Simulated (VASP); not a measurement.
# MnS (F-43m) in VASP: further runs

Runs on MnS. Level: PBE. Tasks: single point, relaxation of cell and atoms.

All numbers are computed with VASP 6.6.1; they aren't measurements. Logs are shortened: lines on timing, memory, paths and dates and some standing lists are left out, and cuts for length are marked.

**1. The cell of the first run**

Symmetry: F-43m, No. 216, cubic system. Conventional cell: a = 5.529 Å, b = 5.529 Å, c = 5.529 Å, α = 90.00°, β = 90.00°, γ = 90.00°. Mn (site symmetry -43m) has 4 S at 2.39 Å within 3.2 Å. S (site symmetry -43m) has 4 Mn at 2.39 Å within 3.2 Å.

**2. Single point, PBE, collinear spin, ferromagnetic start (21.13 Å³/atom)**

File INCAR:

```
PREC = Accurate
ENCUT = 520
EDIFF = 1E-6
ISMEAR = 0
SIGMA = 0.1
LREAL = F
LASPH = T
NELM = 150
ALGO = Normal
ISIF = 2
LWAVE = F
LCHARG = F
ISPIN = 2
MAGMOM = 4.63 0.14
LORBIT = 11
LMAXMIX = 4
GGA = PE
NBANDS = 20
```

File KPOINTS:

```
regular mesh
0
Gamma
  14 14 14
```

File POSCAR:

```
MnS
1.0
    0.0000000000      2.7646276640      2.7646276640
    2.7646276640      0.0000000000      2.7646276640
    2.7646276640      2.7646276640      0.0000000000
Mn S
1 1
Direct
    0.0000000000      0.0000000000      0.0000000000
    0.7500000000      0.7500000000      0.7500000000
```

Potentials or basis: VASP PAW PBE potentials, release 64 (Mn_pv, S).

Started as:

```console
$ cat potpaw_PBE.64/Mn_pv/POTCAR potpaw_PBE.64/S/POTCAR > POTCAR
$ mpirun -np 1 vasp_std > vasp.out
```

OUTCAR:

```text
PREC = Accurate
   ENCUT = 520
   EDIFF = 1E-6
   ISMEAR = 0
   LREAL = F
   LASPH = T
   NELM = 150
   ISIF = 2
   ISPIN = 2
   LORBIT = 11
   GGA = PE

 ion  position               nearest neighbor table
   1  0.000  0.000  0.000-   2 2.39   2 2.39   2 2.39   2 2.39
   2  0.750  0.750  0.750-   1 2.39   1 2.39   1 2.39   1 2.39

  LATTYP: Found a face centered cubic cell.
 ALAT       =     5.5292553280

  Lattice vectors:

 A1 = (   0.0000000000,   2.7646276640,   2.7646276640)
 A2 = (   2.7646276640,   0.0000000000,   2.7646276640)
 A3 = (   2.7646276640,   2.7646276640,   0.0000000000)

Analysis of symmetry for initial positions (statically):
=====================================================================
 Subroutine PRICEL returns:
 Original cell was already a primitive cell.

 Routine SETGRP: Setting up the symmetry group for a
 face centered cubic supercell.

 Subroutine GETGRP returns: Found 24 space group operations
 (whereof 24 operations were pure point group operations)
 out of a pool of 48 trial point group operations.

The static configuration has the point symmetry T_d .

Analysis of symmetry for dynamics (positions and initial velocities):
=====================================================================
 Subroutine PRICEL returns:
 Original cell was already a primitive cell.

 Routine SETGRP: Setting up the symmetry group for a
 face centered cubic supercell.

 Subroutine GETGRP returns: Found 24 space group operations
 (whereof 24 operations were pure point group operations)
 out of a pool of 48 trial point group operations.

The dynamic configuration has the point symmetry T_d .

Analysis of structural, dynamic, and magnetic symmetry:
=====================================================================
 Subroutine PRICEL returns:
 Original cell was already a primitive cell.

 Routine SETGRP: Setting up the symmetry group for a
 face centered cubic supercell.

 Subroutine GETGRP returns: Found 24 space group operations
 (whereof 24 operations were pure point group operations)
 out of a pool of 48 trial point group operations.

The overall configuration has the point symmetry T_d .

 Subroutine INISYM returns: Found 24 space group operations
 (whereof 24 operations are pure point group operations),
 and found     1 'primitive' translations

[... 109 lines left out ...]
   ISMEAR =     0;   SIGMA  =   0.10  broadening in eV -4-tet -1-fermi 0-gaus
   EFERMI_NEDOS =   21; number of points for ismear=-14 and -15
   IALGO  =     38    algorithm
   IMIX   =      4    mixing-type and parameters
     AMIX     =   0.40;   BMIX     =  1.00
     AMIX_MAG =   1.60;   BMIX_MAG =  1.00
  volume/ion in A,a.u.               =      21.13       142.60
  Fermi-wavevector in a.u.,A,eV,Ry     =   1.254140  2.369981 21.400160  1.572867
  Thomas-Fermi vector in A             =   2.387959
   LORBIT       =     11    0 simple, 1 ext, 2 COOP (PROOUT), +10 PAW based schemes
   GGA     = PE    functional components
   LHFCALC =     F    Hartree Fock is set to
   AEXX    =    0.0000 exact exchange contribution
   IVDW    =     0    specifies the selected vdW correction
   LEPSILON=     F    determine dielectric tensor
   LRPA    =     F    only Hartree local field effects (RPA)
 spin polarized calculation
 Gauss-broadening in eV      SIGMA  =   0.10
  energy-cutoff  :      520.00
  volume of cell :       42.26
 maximum number of plane-waves:      1158
 NGX is ok and might be reduce to    30
   NGX = 15   NGY = 15   NGZ = 15

 number of electron      18.9999996 magnetization       4.8042299

 Free energy of the ion-electron system (eV)
  ---------------------------------------------------
  ext. energy  EPLUGINS =         0.00000000
  ---------------------------------------------------
  free energy    TOTEN  =       -14.06286028 eV

  energy without entropy =      -14.05624227  energy(sigma->0) =      -14.05955127

 E-fermi :   4.7775     XC(G=0):  -9.5053

 val. band max:        4.7769621070   @ k =  -0.4286   0.3571   0.0000
 cond. band min:       4.7814375550   @ k =   0.5000   0.3571   0.0000
 fundamental gap:      0.0044754481
 Fermi energy:         4.7774913396

 spin component 1

 k-point     1 :       0.0000    0.0000    0.0000
  band No.  band energies     occupation
      1     -45.8491      1.00000
      2     -45.8491      1.00000
      3     -45.8491      1.00000
      4      -9.2701      1.00000
      5      -0.1295      1.00000
      6      -0.1295      1.00000
[... 541 lines left out ...]
     19      17.4297      0.00000
     20      20.4205      0.00000

 [... further k-points ...]

 spin component 2

 k-point     1 :       0.0000    0.0000    0.0000
  band No.  band energies     occupation
      1     -41.3557      1.00000
      2     -41.3557      1.00000
      3     -41.3557      1.00000
      4      -8.9652      1.00000
      5       1.3879      1.00000
      6       1.3879      1.00000
[... 541 lines left out ...]
     19      18.3291      0.00000
     20      21.2593      0.00000

 [... further k-points ...]
[... 5 lines left out ...]
  --------------------------------------------------------------------------------------
  -------------------------------------------------------------------------------------
  Total        0.6998999      0.6998999      0.6998999      0.0000000      0.0000000     -0.0000000
  in kB       26.5342355     26.5342355     26.5342355      0.0000000      0.0000000     -0.0000000
  external PRESSURE =      26.5342355 kB  Pullay stress =       0.0000000 kB

 VOLUME and BASIS-vectors are now :
 -----------------------------------------------------------------------------
  energy-cutoff  :      520.00
  volume of cell :       42.26
      direct lattice vectors                 reciprocal lattice vectors
     0.000000000  2.764627664  2.764627664    -0.180856181  0.180856181  0.180856181
     2.764627664  0.000000000  2.764627664     0.180856181 -0.180856181  0.180856181
     2.764627664  2.764627664  0.000000000     0.180856181  0.180856181 -0.180856181

 POSITION                                       TOTAL-FORCE (eV/Angst)
 -----------------------------------------------------------------------------------
      0.00000      0.00000      0.00000        -0.000000      0.000000      0.000000
      4.14694      4.14694      4.14694         0.000000     -0.000000     -0.000000
 -----------------------------------------------------------------------------------
    total drift:                                0.000001      0.000001      0.000001

  FREE ENERGIE OF THE ION-ELECTRON SYSTEM (eV)
  ---------------------------------------------------
  free  energy   TOTEN  =       -14.0628602771 eV

  energy  without entropy=      -14.0562422665  energy(sigma->0) =      -14.05955127

 total charge

# of ion       s       p       d       tot
------------------------------------------
    1        0.268   6.226   4.920  11.414
    2        1.316   2.455   0.000   3.771
--------------------------------------------------
tot          1.583   8.682   4.920  15.185

 magnetization (x)

# of ion       s       p       d       tot
------------------------------------------
    1        0.049   0.068   4.129   4.245
    2        0.011   0.065   0.000   0.076
--------------------------------------------------
tot          0.060   0.133   4.129   4.321
```

OSZICAR:

```text
N       E                     dE             d eps       ncg     rms          rms(c)
DAV:   1     0.154041665624E+03    0.15404E+03   -0.10090E+04  8384   0.943E+02
DAV:   2    -0.676163637678E+01   -0.16080E+03   -0.15147E+03  8756   0.276E+02
DAV:   3    -0.151760666623E+02   -0.84144E+01   -0.83206E+01  9612   0.688E+01
DAV:   4    -0.152884051824E+02   -0.11234E+00   -0.11227E+00  9516   0.820E+00
DAV:   5    -0.152902779124E+02   -0.18727E-02   -0.18727E-02  9524   0.111E+00    0.112E+01
DAV:   6    -0.140651134969E+02    0.12252E+01   -0.53669E+00  9648   0.274E+01    0.100E+01
DAV:   7    -0.140606065707E+02    0.45069E-02   -0.78717E-01  9200   0.107E+01    0.625E+00
DAV:   8    -0.140660460146E+02   -0.54394E-02   -0.33608E-02  9476   0.145E+00    0.336E+00
DAV:   9    -0.140616411260E+02    0.44049E-02   -0.14661E-02  8872   0.109E+00    0.322E-01
DAV:  10    -0.140626418701E+02   -0.10007E-02   -0.33605E-03  8996   0.477E-01    0.156E-01
DAV:  11    -0.140627278476E+02   -0.85977E-04   -0.41308E-04  9504   0.135E-01    0.133E-01
DAV:  12    -0.140628140748E+02   -0.86227E-04   -0.64596E-05  9176   0.748E-02    0.874E-02
DAV:  13    -0.140628377596E+02   -0.23685E-04   -0.17005E-05  9248   0.307E-02    0.539E-02
DAV:  14    -0.140628586922E+02   -0.20933E-04   -0.23759E-05  8732   0.290E-02    0.746E-03
DAV:  15    -0.140628600057E+02   -0.13134E-05   -0.84419E-07  8788   0.710E-03    0.252E-03
DAV:  16    -0.140628602771E+02   -0.27144E-06   -0.25897E-07  6336   0.325E-03
   1 F= -.14062860E+02 E0= -.14059551E+02  d E =-.661801E-02  mag=     4.8045
```

stdout:

```text
POSCAR found type information on POSCAR MnS
 POSCAR found :  2 types and       2 ions
 scaLAPACK will be used
 LDA part: xc-table for (Slater+PW92), standard interpolation
 POSCAR, INCAR and KPOINTS ok, starting setup
 FFT: planning ... GRIDC
 FFT: planning ... GRID_SOFT
 FFT: planning ... GRID
 WAVECAR not read
 entering main loop
```

Run time: 77 s. Hardware: 1 thread of Intel Xeon 6975P-C (Granite Rapids), shared host; peak memory 0.27 GiB.

What came out:

```
Free energy                                           : -14.0629 eV
Pressure                                              : 2.7 GPa
Net moment                                            : 4.80 μB per cell
Site moments                                          : Mn +4.25; S +0.08 μB
Valence electrons inside the program's atomic spheres : Mn 11.41; S 3.77
```

Caveat: a cell with one magnetic atom can't hold antiferromagnetic order, which such compounds often take; semilocal functionals often make such compounds metallic where correlation or magnetic order opens a gap, which also shifts bond lengths. With open d or f shells a metallic result of PBE can be an artefact of self-interaction; +U or a hybrid may open a gap.

**3. Single point, PBE, collinear spin, ferromagnetic start (21.80 Å³/atom)**

This run uses another cell than the first one, of 21.80 Å³/atom.

File INCAR:

```
ALGO = Normal
EDIFF = 1E-6
ENCUT = 520
GGA = PE
ISIF = 2
ISMEAR = 0
ISPIN = 2
LASPH = True
LCHARG = False
LMAXMIX = 4
LORBIT = 11
LREAL = False
LWAVE = False
MAGMOM = 4.63 0.14
NBANDS = 20
NELM = 150
PREC = Accurate
SIGMA = 0.1
```

File KPOINTS:

```
k-points
0
Gamma
  14 14 14
```

File POSCAR:

```
MnS
1.0
    0.0000000000      2.7937311466      2.7937311466
    2.7937311466      0.0000000000      2.7937311466
    2.7937311466      2.7937311466      0.0000000000
Mn S
1 1
Direct
    0.0000000000      0.0000000000      0.0000000000
    0.7500000000      0.7500000000      0.7500000000
```

Potentials or basis: VASP PAW PBE potentials, release 64 (Mn_pv, S).

Started as:

```console
$ cat potpaw_PBE.64/Mn_pv/POTCAR potpaw_PBE.64/S/POTCAR > POTCAR
$ mpirun -np 1 vasp_std > vasp.out
```

Run time: 78 s. Hardware: 1 thread of Intel Xeon 6975P-C (Granite Rapids), shared host; peak memory 0.28 GiB.

Results (log left out):

```
Free energy                                           : -14.0804 eV
Pressure                                              : 1.4 GPa
Net moment                                            : 4.91 μB per cell
Site moments                                          : Mn +4.32; S +0.09 μB
Valence electrons inside the program's atomic spheres : Mn 11.38; S 3.77
```

Levels at points of the mesh, in eV from the Fermi level:
Spin up:
```
           k point  band 9  band 10  band 11  band 12  band 13  band 14  band 15  band 16
(0.00, 0.00, 0.00)   -3.18     0.28     0.28     0.28     1.00     5.87     5.87     5.87
(0.50, 0.00, 0.00)   -3.07    -2.86    -0.75    -0.75     2.98     6.30     6.30     6.89
(0.50, 0.50, 0.00)   -2.97    -2.69    -2.13    -2.13     2.77     4.36     9.16    10.79
```
Spin down:
| k point | band 3 | band 4 | band 5 | band 6 | band 7 | band 8 | band 9 | band 10 | band 11 | band 12 |
| --- | --- | --- | --- | --- | --- | --- | --- | --- | --- | --- |
| (0.00, 0.00, 0.00) | -46.16 | -13.62 | -3.32 | -3.32 | -3.32 | 0.85 | 0.85 | 2.01 | 3.06 | 3.06 |
| (0.50, 0.00, 0.00) | -46.16 | -12.97 | -5.16 | -3.24 | -3.24 | 0.90 | 0.98 | 0.98 | 2.07 | 2.07 |
| (0.50, 0.50, 0.00) | -46.16 | -12.76 | -5.08 | -3.34 | -3.34 | 0.00 | 0.87 | 1.29 | 1.33 | 1.33 |

Caveat: a cell with one magnetic atom can't hold antiferromagnetic order, which such compounds often take; semilocal functionals often make such compounds metallic where correlation or magnetic order opens a gap, which also shifts bond lengths.

(Part 1 of 2 ends here.)
